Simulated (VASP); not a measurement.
# TeO (P4_2/mmc) in VASP: relaxation of cell and atoms with PBE

Aim: the relaxation of cell and atoms of TeO with PBE.

Everything below comes from runs of VASP 6.6.1. Logs are shortened: lines on timing, memory, paths and dates and some standing lists are left out, and cuts for length are marked.

### Step 1. The cell of the first run

Symmetry: P4_2/mmc, No. 131, tetragonal system. The conventional cell has a = 3.620 Å, b = 3.620 Å, c = 6.350 Å, α = 90.00°, β = 90.00°, γ = 90.00°. Te (site symmetry mmm) has 4 O at 2.41 Å within 3.2 Å. Within 3.2 Å of O (site symmetry -4m2) lie 4 Te at 2.41 Å and 2 O at 3.17 to 3.18 Å.

### Step 2. Relaxation of cell and atoms, PBE

Contents of INCAR:

```
SYSTEM = TeO
PREC = Accurate
ENCUT = 600
EDIFF = 1E-7
ISMEAR = 0
SIGMA = 0.2
LREAL = .False.
LASPH = .True.
NELM = 120
ALGO = Normal
ISIF = 3
LWAVE = .False.
LCHARG = .False.
GGA = PE
IBRION = 2
NSW = 36
EDIFFG = -0.08
GGA_COMPAT = .False.
NELMIN = 4
```

Contents of KPOINTS:

```
Automatic mesh
0
Gamma
  5 5 3
  0 0 0
```

Contents of POSCAR:

```
TeO
1.0
    3.6200000000      0.0000000000      0.0000000000
    0.0000000000      3.6200000000      0.0000000000
    0.0000000000      0.0000000000      6.3500000000
Te O
2 2
Direct
    0.5000000000      0.0000000000      0.5000000000
    0.0000000000      0.5000000000      0.0000000000
    0.0000000000      0.0000000000      0.7500000000
    0.0000000000      0.0000000000      0.2500000000
```

Potentials or basis: VASP PAW PBE potentials, release 64 (Te, O).

Started as:

```console
cat potpaw_PBE.64/Te/POTCAR potpaw_PBE.64/O/POTCAR > POTCAR
mpirun -np 1 vasp_std > vasp.out
```

OUTCAR:

```text
SYSTEM = TeO
   PREC = Accurate
   ENCUT = 600
   EDIFF = 1E-7
   ISMEAR = 0
   LREAL = .False.
   LASPH = .True.
   NELM = 120
   ISIF = 3
   GGA = PE
   IBRION = 2
   NSW = 36
   EDIFFG = -0.08
   NELMIN = 4

 ion  position               nearest neighbor table
   1  0.500  0.000  0.500-   3 2.41   4 2.41   3 2.41   4 2.41
   2  0.000  0.500  0.000-   3 2.41   4 2.41   3 2.41   4 2.41
   3  0.000  0.000  0.750-   1 2.41   2 2.41   2 2.41   1 2.41
   4  0.000  0.000  0.250-   1 2.41   2 2.41   2 2.41   1 2.41

  LATTYP: Found a simple tetragonal cell.
 ALAT       =     3.6200000000
 C/A-ratio  =     1.7541436464

  Lattice vectors:

 A1 = (   3.6200000000,   0.0000000000,   0.0000000000)
 A2 = (   0.0000000000,   3.6200000000,   0.0000000000)
 A3 = (   0.0000000000,   0.0000000000,   6.3500000000)

Analysis of symmetry for initial positions (statically):
=====================================================================
 Subroutine PRICEL returns:
 Original cell was already a primitive cell.

 Routine SETGRP: Setting up the symmetry group for a
 simple tetragonal supercell.

 Subroutine GETGRP returns: Found 16 space group operations
 (whereof  8 operations were pure point group operations)
 out of a pool of 16 trial point group operations.

The static configuration has the point symmetry D_2h.
 The point group associated with its full space group is D_4h.

Analysis of symmetry for dynamics (positions and initial velocities):
=====================================================================
 Subroutine PRICEL returns:
 Original cell was already a primitive cell.

 Routine SETGRP: Setting up the symmetry group for a
 simple tetragonal supercell.

 Subroutine GETGRP returns: Found 16 space group operations
 (whereof  8 operations were pure point group operations)
 out of a pool of 16 trial point group operations.

The dynamic configuration has the point symmetry D_2h.
 The point group associated with its full space group is D_4h.

 Subroutine INISYM returns: Found 16 space group operations
 (whereof  8 operations are pure point group operations),
 and found     1 'primitive' translations

----------------------------------------------------------------------------------------

                                     Primitive cell

  volume of cell :      83.2129

  direct lattice vectors                    reciprocal lattice vectors
     3.620000000  0.000000000  0.000000000     0.276243094  0.000000000  0.000000000
     0.000000000  3.620000000  0.000000000     0.000000000  0.276243094  0.000000000
     0.000000000  0.000000000  6.350000000     0.000000000  0.000000000  0.157480315

  length of vectors
     3.620000000  3.620000000  6.350000000     0.276243094  0.276243094  0.157480315

  position of ions in fractional coordinates (direct lattice)
     0.500000000  0.000000000  0.500000000
     0.000000000  0.500000000  0.000000000
     0.000000000  0.000000000  0.750000000
     0.000000000  0.000000000  0.250000000

  ion indices of the primitive-cell ions
   primitive index   ion index
                 1           1
                 2           2
                 3           3
                 4           4

----------------------------------------------------------------------------------------

 KPOINTS: Automatic mesh

Automatic generation of k-mesh.
 Grid dimensions read from file:
 generate k-points for:    5    5    3

 Generating k-lattice:

  Cartesian coordinates                     Fractional coordinates (reciprocal lattice)
     0.055248619  0.000000000  0.000000000     0.200000000  0.000000000  0.000000000
     0.000000000  0.055248619  0.000000000     0.000000000  0.200000000  0.000000000
     0.000000000  0.000000000  0.052493438     0.000000000  0.000000000  0.333333333

  Length of vectors
     0.055248619  0.055248619  0.052493438

  Shift w.r.t. Gamma in fractional coordinates (k-lattice)
     0.000000000  0.000000000  0.000000000

 Subroutine IBZKPT returns following result:
 ===========================================

 Found     12 irreducible k-points:

 Following reciprocal coordinates:
            Coordinates               Weight
  0.000000  0.000000  0.000000      1.000000
  0.200000  0.000000  0.000000      4.000000
  0.400000  0.000000  0.000000      4.000000
  0.200000  0.200000  0.000000      4.000000
  0.400000  0.200000  0.000000      8.000000
  0.400000  0.400000  0.000000      4.000000
  0.000000  0.000000  0.333333      2.000000
  0.200000  0.000000  0.333333      8.000000
  0.400000  0.000000  0.333333      8.000000
  0.200000  0.200000  0.333333      8.000000
  0.400000  0.200000  0.333333     16.000000
  0.400000  0.400000  0.333333      8.000000
   k-points           NKPTS =     12   k-points in BZ     NKDIM =     12   number of bands    NBANDS=     16
   number of dos      NEDOS =    301   number of ions     NIONS =      4
   total plane-waves  NPLWV =  48600
   dimension x,y,z NGX =    30 NGY =   30 NGZ =   54
   dimension x,y,z NGXF=    60 NGYF=   60 NGZF=  108
   ions per type =               2   2
   NGX,Y,Z   is equivalent  to a cutoff of  13.78, 13.78, 14.14 a.u.
   NGXF,Y,Z  is equivalent  to a cutoff of  27.55, 27.55, 28.27 a.u.
 SYSTEM =  TeO
   PREC   = accura    normal or accurate (medium, high low for compatibility)
   ISTART =      0    job   : 0-new  1-cont  2-samecut
   ICHARG =      2    charge: 1-file 2-atom 10-const
   ISPIN  =      1    spin polarized calculation?
   LNONCOLLINEAR =      F non collinear calculations
   LSORBIT =      F    spin-orbit coupling
   LASPH  =      T    aspherical Exc in radial PAW
   ENCUT  =  600.0 eV  44.10 Ry    6.64 a.u.   7.23  7.23 12.68*2*pi/ulx,y,z
   NELM   =    120;   NELMIN=  4; NELMDL= -5     # of ELM steps
   EDIFF  = 0.1E-06   stopping-criterion for ELM
   LREAL  =      F    real-space projection
   EDIFFG = -.8E-01   stopping-criterion for IOM
   NSW    =     36    number of steps for IOM
   IBRION =      2    ionic relax: 0-MD 1-quasi-New 2-CG
   NFREE  =      1    steps in history (QN), initial steepest desc. (CG)
   ISIF   =      3    stress and relaxation
   ISYM   =      2    0-nonsym 1-usesym 2-fastsym
   POTIM  = 0.5000    time-step for ionic-motion
   TEBEG  =    0.0;   TEEND  =   0.0 temperature during run
   PSTRESS=    0.0 pullay stress
   NELECT =      24.0000    total number of electrons
   NUPDOWN=      -1.0000    fix difference up-down
   EMIN   =  10.00;   EMAX   =-10.00  energy-range for DOS
   EFERMI =   0.00;   METHOD = LEGACY
   ISMEAR =     0;   SIGMA  =   0.20  broadening in eV -4-tet -1-fermi 0-gaus
   EFERMI_NEDOS =   21; number of points for ismear=-14 and -15
   IALGO  =     38    algorithm
   IMIX   =      4    mixing-type and parameters
     AMIX     =   0.40;   BMIX     =  1.00
     AMIX_MAG =   1.60;   BMIX_MAG =  1.00
  volume/ion in A,a.u.               =      20.80       140.39
  Fermi-wavevector in a.u.,A,eV,Ry     =   1.081637  2.043998 15.917987  1.169939
  Thomas-Fermi vector in A             =   2.217659
   LORBIT       =      0    0 simple, 1 ext, 2 COOP (PROOUT), +10 PAW based schemes
   GGA     = PE    functional components
   LHFCALC =     F    Hartree Fock is set to
   AEXX    =    0.0000 exact exchange contribution
   IVDW    =     0    specifies the selected vdW correction
   LEPSILON=     F    determine dielectric tensor
   LRPA    =     F    only Hartree local field effects (RPA)
 conjugate gradient relaxation of ions
 non-spin polarized calculation
 Gauss-broadening in eV      SIGMA  =   0.20
  energy-cutoff  :      600.00
  volume of cell :       83.21
 maximum number of plane-waves:      2785
 NGX is ok and might be reduce to    30
   NGX = 15   NGY = 15   NGZ = 25

--------------------------------------- Ionic step        1  -------------------------------------------

 number of electron      24.0000001 magnetization

 Free energy of the ion-electron system (eV)
  ---------------------------------------------------
  ext. energy  EPLUGINS =         0.00000000
  ---------------------------------------------------
  free energy    TOTEN  =       -17.35440999 eV

  energy without entropy =      -17.33525232  energy(sigma->0) =      -17.34483115

------------------------ aborting loop because EDIFF is reached ----------------------------------------

  FORCE on cell =-STRESS in cart. coord.  units (eV):
  Direction    XX          YY          ZZ          XY          YZ          ZX
  --------------------------------------------------------------------------------------
  -------------------------------------------------------------------------------------
  Total       -2.7310043     -2.7310043     -4.9822195      0.0000000      0.0000000      0.0000000
  in kB      -52.5826053    -52.5826053    -95.9273785      0.0000000      0.0000000      0.0000000
  external PRESSURE =     -67.0308630 kB  Pullay stress =       0.0000000 kB
[... 23 lines left out ...]
  energy  without entropy=      -17.3352523172  energy(sigma->0) =      -17.34483115

--------------------------------------- Ionic step        2  -------------------------------------------

 number of electron      24.0000004 magnetization

 E-fermi :   7.5760     XC(G=0): -10.1207

 val. band max:        7.4793934409   @ k =   0.2000   0.2000   0.0000
 cond. band min:       7.7190601724   @ k =   0.4000   0.0000   0.0000
 fundamental gap:      0.2396667315
 Fermi energy:         7.5760167682

 k-point     1 :       0.0000    0.0000    0.0000
  band No.  band energies     occupation
      1     -13.0220      2.00000
      2     -12.0133      2.00000
      3      -5.4536      2.00000
      4      -2.9074      2.00000
      5       1.4651      2.00000
      6       1.4651      2.00000
[... 8 lines left out ...]
     15      10.4825      0.00000
     16      10.4825      0.00000
[... 276 lines left out ...]
  FREE ENERGIE OF THE ION-ELECTRON SYSTEM (eV)
  ---------------------------------------------------
  free  energy   TOTEN  =       -17.5305332979 eV

  energy  without entropy=      -17.5142008078  energy(sigma->0) =      -17.52236705

[... ionic steps 4 to 8 ...]

--------------------------------------- Ionic step        9  -------------------------------------------

 number of electron      23.9999992 magnetization

------------------------ aborting loop because EDIFF is reached ----------------------------------------

  FORCE on cell =-STRESS in cart. coord.  units (eV):
  Direction    XX          YY          ZZ          XY          YZ          ZX
  --------------------------------------------------------------------------------------
  -------------------------------------------------------------------------------------
  Total       -0.2990670     -0.2990670     -0.4066657     -0.0000000      0.0000000      0.0000000
  in kB       -6.2219490     -6.2219490     -8.4604897     -0.0000000      0.0000000      0.0000000
  external PRESSURE =      -6.9681293 kB  Pullay stress =       0.0000000 kB
[... 61 lines left out ...]
  energy  without entropy=      -17.5448846047  energy(sigma->0) =      -17.55548929

--------------------------------------- Ionic step       11  -------------------------------------------

 number of electron      23.9999992 magnetization

 Free energy of the ion-electron system (eV)
  ---------------------------------------------------
  ext. energy  EPLUGINS =         0.00000000
  ---------------------------------------------------
  free energy    TOTEN  =       -17.57007305 eV

  energy without entropy =      -17.54859850  energy(sigma->0) =      -17.55933577

 E-fermi :   6.8491     XC(G=0):  -9.9028

 val. band max:        6.7996003352   @ k =   0.4000   0.0000   0.0000
 cond. band min:       6.9852457246   @ k =   0.2000   0.2000   0.3333
 fundamental gap:      0.1856453894
 Fermi energy:         6.8491409577

 k-point     1 :       0.0000    0.0000    0.0000
  band No.  band energies     occupation
      1     -13.3142      2.00000
      2     -12.2414      2.00000
      3      -5.5442      2.00000
      4      -3.4485      2.00000
      5       0.7864      2.00000
      6       0.7864      2.00000
[... 8 lines left out ...]
     15       9.7698      0.00000
     16       9.7698      0.00000
[... 238 lines left out ...]
  FREE ENERGIE OF THE ION-ELECTRON SYSTEM (eV)
  ---------------------------------------------------
  free  energy   TOTEN  =       -17.5700730508 eV

  energy  without entropy=      -17.5485984990  energy(sigma->0) =      -17.55933577

 reached required accuracy - stopping structural energy minimisation
```

Run time: 4.4 min. Hardware: 1 thread of Intel Xeon 8481C, shared host; peak memory 0.23 GiB.

Results:

| Property | Result |
| --- | --- |
| Free energy | -17.5701 eV |
| Relaxed volume | 19.12 Å³/atom |
| Relaxed cell | a = 3.647 Å, b = 3.647 Å, c = 5.749 Å, α = 90.00°, β = 90.00°, γ = 90.00° |
| Space group after relaxing (to 0.1 Å) | P4_2/mmc (No. 131) |
| Energy gained by relaxing | 53.9 meV/atom |
| Ionic steps | 11 |
| Pressure after relaxing | 0.0 GPa |
| Band gap on the k mesh | zero (bands 12 and 13 overlap by 0.59 eV) |

The path:
| step | energy change (eV) | largest force (eV/Å) | pressure (GPa) | volume (Å³) |
| --- | --- | --- | --- | --- |
| 1 | 0.0000 | 0.0000 | -6.70 | 83.21 |
| 2 | -0.1365 | 0.0000 | 4.71 | 73.15 |
| 3 | -0.1761 | 0.0000 | 0.42 | 76.13 |
| 4 | -0.1883 | 0.0000 | 0.27 | 76.33 |
| 5 | -0.2073 | 0.0000 | -0.29 | 76.75 |
| 6 | -0.1843 | 0.0000 | -1.13 | 77.38 |
| 7 | -0.2130 | 0.0000 | -0.57 | 76.92 |
| 8 | -0.2140 | 0.0000 | -0.75 | 77.07 |
| 9 | -0.2143 | 0.0000 | -0.70 | 77.01 |
| 10 | -0.2117 | 0.0000 | 1.12 | 75.54 |
| 11 | -0.2157 | 0.0000 | -0.01 | 76.46 |

Final structure:
```cif
data_structure
_symmetry_space_group_name_H-M 'P 1'
_symmetry_Int_Tables_number 1
_cell_length_a 3.6469
_cell_length_b 3.6469
_cell_length_c 5.7489
_cell_angle_alpha 90.000
_cell_angle_beta 90.000
_cell_angle_gamma 90.000
_cell_volume 76.46
loop_
_atom_site_label
_atom_site_type_symbol
_atom_site_fract_x
_atom_site_fract_y
_atom_site_fract_z
_atom_site_occupancy
Te1 Te 0.50000 0.00000 0.50000 1
Te2 Te 0.00000 0.50000 0.00000 1
O1 O 0.00000 0.00000 0.75000 1
O2 O 0.00000 0.00000 0.25000 1
```

Levels at points of the mesh, in eV from the Fermi level:
| k point | band 8 | band 9 | band 10 | band 11 | band 12 | band 13 | band 14 | band 15 | band 16 |
| --- | --- | --- | --- | --- | --- | --- | --- | --- | --- |
| (0.00, 0.00, 0.00) | -4.20 | -4.20 | -3.25 | -2.18 | 0.33 | 0.33 | 1.41 | 2.92 | 2.92 |

Caveat: spin-orbit coupling is left out, which moves the levels of the heavy elements.

The gap in the log of VASP goes by the Fermi energy; the results here count the filled bands.